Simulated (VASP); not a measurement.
## HfN: single point with PBEsol

The system is HfN.

```
CELL_PARAMETERS angstrom
0.00000 2.25900 2.25900
2.25900 0.00000 2.25900
2.25900 2.25900 0.00000
ATOMIC_POSITIONS crystal
Hf 0.00000 0.00000 0.00000
N 0.56260 0.50000 0.50000
```

This cell differs from its parent crystal: all N atoms moved -0.200 Å, as atom 2 towards its neighbour atom 2 (N) at 3.195 Å.

- Program: VASP 6.6.1
- Task: single point
- Functional: PBEsol
- Potentials or basis: VASP PAW PBE potentials, release 64 (Hf_pv, N)
- Cutoff: 520 eV
- k mesh: 18 × 18 × 18
- Occupations: gaussian, width 0.15 eV
- Spin: no spin polarisation

```json
{"Pressure": "0.2 GPa", "Largest force": "2.273 eV/Å", "Band gap on the k mesh": "zero (an odd number of electrons rules out a gap without spin polarisation)"}
```

Forces in eV/Å, atoms in the order of the input:
```
Hf   0.000  1.608  1.608
N    0.000 -1.608 -1.608
```

Stress tensor (GPa, compression positive):
```
-4.78  0.00  0.00
 0.00  2.62 -1.19
 0.00 -1.19  2.62
```

Levels at points of the mesh, in eV from the Fermi level:
```
           k point  band 4  band 5  band 6  band 7  band 8  band 9  band 10  band 11  band 12  band 13
(0.00, 0.00, 0.00)  -17.40   -3.57   -3.48   -3.39   -0.33    0.26     0.34     1.75     2.28     2.62
(0.50, 0.00, 0.00)  -14.73   -8.79   -6.22   -6.13    3.02    3.69     3.93     4.68     8.65     9.05
(0.00, 0.50, 0.00)  -14.66   -8.85   -6.09   -5.93    3.14    3.24     3.77     4.45     8.30     8.82
(0.50, 0.50, 0.00)  -16.25   -5.32   -4.73   -3.69   -2.63    4.27     5.35     5.57     5.59     6.97
(0.00, 0.50, 0.50)  -16.27   -5.38   -5.11   -3.79   -2.12    4.35     5.33     5.58     5.61     8.04
```

Run time: 72 s on 1 thread of Intel(R) Xeon(R) 6975P-C (Granite Rapids) (shared host), peak memory 0.38 GiB.

Caveat: the cell differs from its parent crystal (all N atoms moved -0.200 Å, as atom 2 towards its neighbour atom 2 (N) at 3.195 Å); the stress differs along the axes, from -5 to 3 GPa; the PAW data sets were made with another functional, which shifts forces and pressure a little; spin-orbit coupling is left out, which moves the levels of the heavy elements; an odd number of electrons without spin polarisation forces a metal; a magnetic or distorted state may lie lower.
